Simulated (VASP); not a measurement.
# BN (P6_3/mmc) in VASP: notebook

The runs below take BN through single point, with PBE+D4.

Everything below comes from runs of VASP 6.6.1. Logs are shortened: lines on timing, memory, paths and dates and some standing lists are left out, and cuts for length are marked.

## Step 1: The cell of the first run

Symmetry: P6_3/mmc, No. 194, hexagonal system. The conventional cell has a = 2.485 Å, b = 2.485 Å, c = 5.568 Å, α = 90.00°, β = 90.00°, γ = 120.00°. B (site symmetry -6m2) has 3 N at 1.43 Å within 1.9 Å. N (site symmetry -6m2) has 3 B at 1.43 Å within 1.9 Å.

## Step 2: Single point, PBE+D4

INCAR

```
SYSTEM = BN
ALGO     = Normal         ! electronic algorithm
EDIFF    = 1E-6           ! SCF threshold, eV
ENCUT    = 600            ! plane-wave cutoff, eV
GGA      = PE             ! functional
GGA_COMPAT= .False.      
ISIF     = 2              ! what is computed and relaxed
ISMEAR   = 0              ! smearing method
IVDW     = 13             ! dispersion correction
LASPH    = .True.         ! aspherical terms in the spheres
LCHARG   = .False.        ! write CHGCAR
LREAL    = .False.        ! projectors in reciprocal space
LWAVE    = .False.        ! write WAVECAR
NBANDS   = 16             ! bands
NELM     = 120            ! most SCF steps
PREC     = Accurate       ! precision mode
SIGMA    = 0.02           ! smearing width, eV
```

KPOINTS

```
k-points
0
Gamma
  18 18 6
  0 0 0
```

POSCAR

```
BN
1.0
    2.4845122572      0.0000000000      0.0000000000
   -1.2422561286      2.1516507308      0.0000000000
    0.0000000000      0.0000000000      5.5677808617
B N
2 2
Direct
    0.3333333333      0.6666666667      0.2500000000
    0.6666666667      0.3333333333      0.7500000000
    0.3333333333      0.6666666667      0.7500000000
    0.6666666667      0.3333333333      0.2500000000
```

Potentials or basis: VASP PAW PBE potentials, release 64 (B, N).

On the command line:

```console
$ cat potpaw_PBE.64/B/POTCAR potpaw_PBE.64/N/POTCAR > POTCAR
$ mpirun -np 1 vasp_std > vasp.out
```

OUTCAR:

```text
SYSTEM = BN
   EDIFF = 1E-6
   ENCUT = 600
   GGA = PE
   ISIF = 2
   ISMEAR = 0
   IVDW = 13
   LASPH = .True.
   LREAL = .False.
   NELM = 120
   PREC = Accurate

 ion  position               nearest neighbor table
   1  0.333  0.667  0.250-   4 1.43   4 1.43   4 1.43
   2  0.667  0.333  0.750-   3 1.43   3 1.43   3 1.43
   3  0.333  0.667  0.750-   2 1.43   2 1.43   2 1.43
   4  0.667  0.333  0.250-   1 1.43   1 1.43   1 1.43

  LATTYP: Found a hexagonal cell.
 ALAT       =     2.4845122572
 C/A-ratio  =     2.2409955296

  Lattice vectors:

 A1 = (   2.4845122572,   0.0000000000,   0.0000000000)
 A2 = (  -1.2422561286,   2.1516507308,   0.0000000000)
 A3 = (   0.0000000000,   0.0000000000,   5.5677808617)

Analysis of symmetry for initial positions (statically):
=====================================================================
 Subroutine PRICEL returns:
 Original cell was already a primitive cell.

 Routine SETGRP: Setting up the symmetry group for a
 hexagonal supercell.

 Subroutine GETGRP returns: Found 24 space group operations
 (whereof 12 operations were pure point group operations)
 out of a pool of 24 trial point group operations.

The static configuration has the point symmetry D_3d.
 The point group associated with its full space group is D_6h.

Analysis of symmetry for dynamics (positions and initial velocities):
=====================================================================
 Subroutine PRICEL returns:
 Original cell was already a primitive cell.

 Routine SETGRP: Setting up the symmetry group for a
 hexagonal supercell.

 Subroutine GETGRP returns: Found 24 space group operations
 (whereof 12 operations were pure point group operations)
 out of a pool of 24 trial point group operations.

The dynamic configuration has the point symmetry D_3d.
 The point group associated with its full space group is D_6h.

 Subroutine INISYM returns: Found 24 space group operations
 (whereof 12 operations are pure point group operations),
 and found     1 'primitive' translations

----------------------------------------------------------------------------------------

                                     Primitive cell

  volume of cell :      29.7643

  direct lattice vectors                    reciprocal lattice vectors
     2.484512257  0.000000000  0.000000000     0.402493486  0.232379723  0.000000000
    -1.242256129  2.151650731  0.000000000     0.000000000  0.464759445  0.000000000
     0.000000000  0.000000000  5.567780862     0.000000000  0.000000000  0.179604770

  length of vectors
     2.484512257  2.484512257  5.567780862     0.464759445  0.464759445  0.179604770

  position of ions in fractional coordinates (direct lattice)
     0.333333333  0.666666667  0.250000000
     0.666666667  0.333333333  0.750000000
     0.333333333  0.666666667  0.750000000
     0.666666667  0.333333333  0.250000000

  ion indices of the primitive-cell ions
   primitive index   ion index
                 1           1
                 2           2
                 3           3
                 4           4

----------------------------------------------------------------------------------------

 KPOINTS: k-points

Automatic generation of k-mesh.
 Grid dimensions read from file:
 generate k-points for:   18   18    6

 Generating k-lattice:

  Cartesian coordinates                     Fractional coordinates (reciprocal lattice)
     0.022360749  0.012909985  0.000000000     0.055555556  0.000000000  0.000000000
     0.000000000  0.025819969  0.000000000     0.000000000  0.055555556  0.000000000
     0.000000000  0.000000000  0.029934128     0.000000000  0.000000000  0.166666667

  Length of vectors
     0.025819969  0.025819969  0.029934128

  Shift w.r.t. Gamma in fractional coordinates (k-lattice)
     0.000000000  0.000000000  0.000000000

 Subroutine IBZKPT returns following result:
 ===========================================

 Found    148 irreducible k-points:

 Following reciprocal coordinates:
            Coordinates               Weight
  0.000000  0.000000  0.000000      1.000000
  0.055556  0.000000  0.000000      6.000000
  0.111111  0.000000  0.000000      6.000000
  0.166667  0.000000  0.000000      6.000000
  0.222222  0.000000  0.000000      6.000000
  0.277778  0.000000  0.000000      6.000000
[... 16 lines left out ...]
  0.333333  0.111111  0.000000     12.000000
  0.388889  0.111111  0.000000     12.000000
 [... further k-points ...]
   k-points           NKPTS =    148   k-points in BZ     NKDIM =    148   number of bands    NBANDS=     16
   number of dos      NEDOS =    301   number of ions     NIONS =      4
   total plane-waves  NPLWV =  19200
   dimension x,y,z NGX =    20 NGY =   20 NGZ =   48
   dimension x,y,z NGXF=    40 NGYF=   40 NGZF=   96
   ions per type =               2   2
   NGX,Y,Z   is equivalent  to a cutoff of  13.38, 13.38, 14.33 a.u.
   NGXF,Y,Z  is equivalent  to a cutoff of  26.77, 26.77, 28.66 a.u.
 SYSTEM =  BN
   PREC   = accura    normal or accurate (medium, high low for compatibility)
   ISTART =      0    job   : 0-new  1-cont  2-samecut
   ICHARG =      2    charge: 1-file 2-atom 10-const
   ISPIN  =      1    spin polarized calculation?
   LNONCOLLINEAR =      F non collinear calculations
   LSORBIT =      F    spin-orbit coupling
   LASPH  =      T    aspherical Exc in radial PAW
   ENCUT  =  600.0 eV  44.10 Ry    6.64 a.u.   4.96  4.96 11.12*2*pi/ulx,y,z
   NELM   =    120;   NELMIN=  2; NELMDL= -5     # of ELM steps
   EDIFF  = 0.1E-05   stopping-criterion for ELM
   LREAL  =      F    real-space projection
   EDIFFG = 0.1E-04   stopping-criterion for IOM
   NSW    =      0    number of steps for IOM
   IBRION =     -1    ionic relax: 0-MD 1-quasi-New 2-CG
   NFREE  =      0    steps in history (QN), initial steepest desc. (CG)
   ISIF   =      2    stress and relaxation
   ISYM   =      2    0-nonsym 1-usesym 2-fastsym
   POTIM  = 0.5000    time-step for ionic-motion
   TEBEG  =    0.0;   TEEND  =   0.0 temperature during run
   PSTRESS=    0.0 pullay stress
   NELECT =      16.0000    total number of electrons
   NUPDOWN=      -1.0000    fix difference up-down
   EMIN   =  10.00;   EMAX   =-10.00  energy-range for DOS
   EFERMI =   0.00;   METHOD = LEGACY
   ISMEAR =     0;   SIGMA  =   0.02  broadening in eV -4-tet -1-fermi 0-gaus
   EFERMI_NEDOS =   21; number of points for ismear=-14 and -15
   IALGO  =     38    algorithm
   IMIX   =      4    mixing-type and parameters
     AMIX     =   0.40;   BMIX     =  1.00
     AMIX_MAG =   1.60;   BMIX_MAG =  1.00
  volume/ion in A,a.u.               =       7.44        50.21
  Fermi-wavevector in a.u.,A,eV,Ry     =   1.331118  2.515448 24.107816  1.771874
  Thomas-Fermi vector in A             =   2.460153
   LORBIT       =      0    0 simple, 1 ext, 2 COOP (PROOUT), +10 PAW based schemes
   GGA     = PE    functional components
   LHFCALC =     F    Hartree Fock is set to
   AEXX    =    0.0000 exact exchange contribution
   IVDW    =    13    specifies the selected vdW correction
   LEPSILON=     F    determine dielectric tensor
   LRPA    =     F    only Hartree local field effects (RPA)
 non-spin polarized calculation
 Gauss-broadening in eV      SIGMA  =   0.02
  energy-cutoff  :      600.00
  volume of cell :       29.76
 maximum number of plane-waves:      1023
 NGX is ok and might be reduce to    20

 number of electron      16.0000000 magnetization

 Free energy of the ion-electron system (eV)
  ---------------------------------------------------
  ext. energy  EPLUGINS =         0.00000000
  ---------------------------------------------------
  free energy    TOTEN  =       -34.83663962 eV

  energy without entropy =      -34.83663962  energy(sigma->0) =      -34.83663962

 E-fermi :   4.3399     XC(G=0): -11.2804

 val. band max:        4.1491738433   @ k =   0.2778   0.2778   0.0000
 cond. band min:       8.1598981731   @ k =   0.5000   0.0000   0.1667
 fundamental gap:      4.0107243298
 Fermi energy:         4.3398655377

 k-point     1 :       0.0000    0.0000    0.0000
  band No.  band energies     occupation
      1     -14.3395      2.00000
      2     -13.3549      2.00000
      3      -3.3744      2.00000
      4       1.1959      2.00000
      5       2.5989      2.00000
      6       2.5989      2.00000
[... 8 lines left out ...]
     15      17.0847      0.00000
     16      17.1662      0.00000

 k-point     2 :       0.0556    0.0000    0.0000
  band No.  band energies     occupation
      1     -14.2761      2.00000
      2     -13.2971      2.00000
      3      -3.2887      2.00000
      4       1.2662      2.00000
      5       2.3364      2.00000
      6       2.4729      2.00000
[... 8 lines left out ...]
     15      16.8946      0.00000
     16      17.2904      0.00000

 k-point     3 :       0.1111    0.0000    0.0000
  band No.  band energies     occupation
      1     -14.0870      2.00000
      2     -13.1252      2.00000
      3      -3.0331      2.00000
      4       1.4747      2.00000
      5       1.6103      2.00000
      6       1.8217      2.00000
[... 8 lines left out ...]
     15      17.0125      0.00000
     16      17.8410      0.00000

 k-point     4 :       0.1667    0.0000    0.0000
  band No.  band energies     occupation
      1     -13.7764      2.00000
      2     -12.8443      2.00000
      3      -2.6113      2.00000
      4       0.5626      2.00000
      5       0.8120      2.00000
      6       1.6613      2.00000
[... 8 lines left out ...]
     15      18.2002      0.00000
     16      18.5946      0.00000

 k-point     5 :       0.2222    0.0000    0.0000
  band No.  band energies     occupation
      1     -13.3522      2.00000
      2     -12.4642      2.00000
      3      -2.0304      2.00000
      4      -0.6573      2.00000
      5      -0.3619      2.00000
      6       1.1491      2.00000
[... 8 lines left out ...]
     15      19.3818      0.00000
     16      19.6884      0.00000

 k-point     6 :       0.2778    0.0000    0.0000
  band No.  band energies     occupation
      1     -12.8290      2.00000
      2     -12.0036      2.00000
      3      -1.9238      2.00000
      4      -1.5858      2.00000
      5      -1.3042      2.00000
      6       0.6629      2.00000
[... 8 lines left out ...]
     15      21.0208      0.00000
     16      21.3626      0.00000
[... 267 lines left out ...]
 k-point    21 :       0.2222    0.1111    0.0000
  band No.  band energies     occupation
      1     -12.6576      2.00000
      2     -11.8524      2.00000
      3      -1.9581      2.00000
      4      -1.6926      2.00000
      5      -1.0640      2.00000
      6       0.0756      2.00000
[... 8 lines left out ...]
     15      20.1408      0.00000
     16      20.6454      0.00000

 k-point    22 :       0.2778    0.1111    0.0000
  band No.  band energies     occupation
      1     -12.0719      2.00000
      2     -11.3575      2.00000
      3      -3.0803      2.00000
      4      -2.7665      2.00000
      5      -0.3912      2.00000
      6      -0.2259      2.00000
[... 8 lines left out ...]
     15      19.3496      0.00000
     16      21.9882      0.00000

 k-point    23 :       0.3333    0.1111    0.0000
  band No.  band energies     occupation
      1     -11.4679      2.00000
      2     -10.8871      2.00000
      3      -4.0574      2.00000
      4      -3.7346      2.00000
      5      -0.7339      2.00000
      6      -0.4361      2.00000
[... 8 lines left out ...]
     15      19.7113      0.00000
     16      23.3488      0.00000

 k-point    24 :       0.3889    0.1111    0.0000
  band No.  band energies     occupation
      1     -10.9455      2.00000
      2     -10.5551      2.00000
      3      -4.7362      2.00000
      4      -4.4594      2.00000
      5      -0.9427      2.00000
      6      -0.6348      2.00000
[... 8 lines left out ...]
     15      19.6017      0.00000
     16      24.5170      0.00000

 [... further k-points ...]

------------------------ aborting loop because EDIFF is reached ----------------------------------------

  DFT-D4 for vdW energy calculation

  Edisp (eV):   -0.78724

  FORCE on cell =-STRESS in cart. coord.  units (eV):
  Direction    XX          YY          ZZ          XY          YZ          ZX
  --------------------------------------------------------------------------------------
  -------------------------------------------------------------------------------------
  Total       2.32044     2.32044     2.25592     0.00000    -0.00000     0.00000
  in kB     124.90697   124.90697   121.43387     0.00000    -0.00000     0.00000
  external pressure =      123.75 kB  Pullay stress =        0.00 kB

 VOLUME and BASIS-vectors are now :
 -----------------------------------------------------------------------------
  energy-cutoff  :      600.00
  volume of cell :       29.76
      direct lattice vectors                 reciprocal lattice vectors
     2.484512257  0.000000000  0.000000000     0.402493486  0.232379723  0.000000000
    -1.242256129  2.151650731  0.000000000     0.000000000  0.464759445  0.000000000
     0.000000000  0.000000000  5.567780862     0.000000000  0.000000000  0.179604770

 POSITION                                       TOTAL-FORCE (eV/Angst)
 -----------------------------------------------------------------------------------
     -0.00000      1.43443      1.39195        -0.000000     -0.000000      0.000000
      1.24226      0.71722      4.17584        -0.000000      0.000000      0.000000
     -0.00000      1.43443      4.17584         0.000000     -0.000000      0.000000
      1.24226      0.71722      1.39195         0.000000      0.000000      0.000000
 -----------------------------------------------------------------------------------
    total drift:                                0.000000     -0.000000      0.000000

  FREE ENERGIE OF THE ION-ELECTRON SYSTEM (eV)
  ---------------------------------------------------
  free  energy   TOTEN  =       -35.6238808728 eV

  energy  without entropy=      -35.6238808728  energy(sigma->0) =      -35.62388087
```

It took 55 s on 1 thread of Intel Xeon 8481C, shared host; peak memory 0.2 GiB.

Results:

```
Free energy                : -35.6239 eV
Pressure                   : 12.4 GPa
Band gap on the k mesh     : 4.01 eV (least direct gap 4.33 eV)
Dispersion energy per atom : -0.197 eV
```

Stress tensor (GPa, compression positive):
```
12.49  0.00  0.00
 0.00 12.49  0.00
 0.00  0.00 12.14
```

Caveat: the cell stands under pressure. A k mesh can miss the band edges.

## Step 3: Single point, PBE+D4

This run uses another cell than the first one, of 8.32 Å³/atom.

INCAR

```
SYSTEM = BN
ALGO = Normal
EDIFF = 1E-6
ENCUT = 600
GGA = PE
GGA_COMPAT = .FALSE.
ISIF = 2
ISMEAR = 0
IVDW = 13
LASPH = .TRUE.
LCHARG = .FALSE.
LREAL = .FALSE.
LWAVE = .FALSE.
NBANDS = 16
NELM = 120
PREC = Accurate
SIGMA = 0.02
```

KPOINTS

```
k-points
0
G
  18 18 6
  0 0 0
```

POSCAR

```
BN
1.0
    2.5005747775      0.0000000000      0.0000000000
   -1.2502873888      2.1655612814      0.0000000000
    0.0000000000      0.0000000000      6.1474451497
B N
2 2
Direct
    0.3333333333      0.6666666667      0.2500000000
    0.6666666667      0.3333333333      0.7500000000
    0.3333333333      0.6666666667      0.7500000000
    0.6666666667      0.3333333333      0.2500000000
```

Potentials or basis: VASP PAW PBE potentials, release 64 (B, N).

On the command line:

```console
$ cat potpaw_PBE.64/B/POTCAR potpaw_PBE.64/N/POTCAR > POTCAR
$ mpirun -np 1 vasp_std > vasp.out
```

It took 80 s on 1 thread of Intel Xeon Platinum 8375C at 2.90GHz (Ice Lake), shared host; peak memory 0.2 GiB.

It converged, with:

```yaml
Free_energy: -35.7818 eV
Pressure: 2.9 GPa
Band_gap_on_the_k_mesh: 4.13 eV (least direct gap 4.44 eV)
Dispersion_energy_per_atom: -0.176 eV
```

Stress tensor (GPa, compression positive):
```
2.98 0.00 0.00
0.00 2.98 0.00
0.00 0.00 2.74
```

Levels at points of the mesh, in eV from the valence-band top:
```tsv
k point	band 6	band 7	band 8	band 9	band 10	band 11
(0.00, 0.00, 0.00)	-1.40	-1.32	-1.32	5.77	11.16	11.47
(0.50, 0.00, 0.00)	-4.11	-1.80	-0.31	4.13	6.00	9.61
(0.00, 0.00, 0.50)	-1.36	-1.36	-1.36	8.56	8.56	11.58
(0.50, 0.00, 0.50)	-4.17	-0.99	-0.99	4.67	4.67	9.95
```

A k mesh can miss the band edges.

(Part 1 of 2 ends here.)
